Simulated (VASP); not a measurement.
Wanted: the native input for a VASP 6.6.1 run.

```yaml
Task: single point
Functional: PBE
Potentials_or_basis: VASP PAW PBE potentials, release 64 (Ga_d, Sb, P)
Cutoff: 500 eV
k_mesh: 4 × 4 × 2
Occupations: gaussian, width 0.2 eV
Spin: no spin polarisation
Dipole_correction: no
Further_INCAR_settings: ALGO = Normal; EDIFF = 1e-06; NBANDS = 30
```

The structure of GaSb5P lies in POSCAR:

```
GaSb5P
1.0
    4.7893907042      0.0000000000      0.0000000000
    0.0000000000      4.7893907042      0.0000000000
    0.0000000000      0.0000000000      8.0064955608
Ga Sb P
1 5 1
Direct
    0.0000000000      0.0000000000      0.0000000000
    0.0000000000      0.5000000000      0.7146163333
    0.5000000000      0.0000000000      0.7146163333
    0.0000000000      0.5000000000      0.2853836667
    0.5000000000      0.0000000000      0.2853836667
    0.5000000000      0.5000000000      0.0000000000
    0.0000000000      0.0000000000      0.5000000000
```

These files were run (other wordings do the same):

INCAR

```
ALGO = Normal
EDIFF = 1E-6
ENCUT = 500
GGA = PE
GGA_COMPAT = F
ISIF = 2
ISMEAR = 0
LASPH = T
LCHARG = T
LELF = T
LREAL = F
LVHAR = T
LWAVE = F
NBANDS = 30
NELM = 120
PREC = Accurate
SIGMA = 0.2
```

KPOINTS

```
k-points
0
Gamma
  4 4 2
```

Potentials or basis: VASP PAW PBE potentials, release 64 (Ga_d, Sb, P).

Command:

```sh
$ cat potpaw_PBE.64/Ga_d/POTCAR potpaw_PBE.64/Sb/POTCAR potpaw_PBE.64/P/POTCAR > POTCAR
$ mpirun -np 1 vasp_std > vasp.out
```

Results of the run:

The pressure is -0.4 GPa. The largest force is 0.053 eV/Å and the band gap on the k mesh is zero (an odd number of electrons rules out a gap without spin polarisation).

Caveat: the k points lie up to 0.39 Å⁻¹ apart, too coarse for converged energies and pressures of a metal; spin-orbit coupling is left out, which moves the levels of the heavy elements; an odd number of electrons without spin polarisation forces a metal; a magnetic or distorted state may lie lower.

Run time: 88 s on 1 thread of Intel Xeon 8481C (shared host), peak memory 0.29 GiB.
